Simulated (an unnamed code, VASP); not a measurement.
## KBr in VASP and in the unnamed code

```xyz
2
Lattice="0.0000 3.6883 3.6883 3.6883 0.0000 3.6883 3.6883 3.6883 0.0000" Properties=species:S:1:pos:R:3 pbc="T T T"
K     0.0000    0.0000    0.0000
Br    1.8441    1.8441    1.8441
```

Alike in both runs: task single point; functional r2SCAN; k mesh 6 × 6 × 6; no spin polarisation.

|  | VASP | unnamed code |
| --- | --- | --- |
| version | VASP 6.6.1 | unnamed code |
| potentials or method | VASP PAW PBE potentials, release 64 (K_sv, Br) | plane waves, PAW |
| plane-wave cutoff (eV) | 520 | 500 |
| occupations | gaussian, width 0.01 eV | fixed |
| valence electrons in the cell | 16 | 16 |

```csv
,VASP,unnamed code,unnamed code less VASP
gap on the k mesh at the Fermi level (eV),4.84,4.84,-0.001
pressure (GPa),0.0,0.0,0.00
```

VASP's potentials were made for PBE, not for r2SCAN.

How long it took:

- unnamed code: 6.6 s of wall time on 2 threads of an Arm Neoverse N1, started by `dft run input.yaml --threads 2 --pin off --max-ram 2211MiB --backend cpu --events-out ev --progress --plain --runs-dir out`.

Each run was timed once on a host shared with other jobs, which can slow it. A run may also have computed things that aren't shown. The unnamed code was a development build. These times show the scale of the cost.
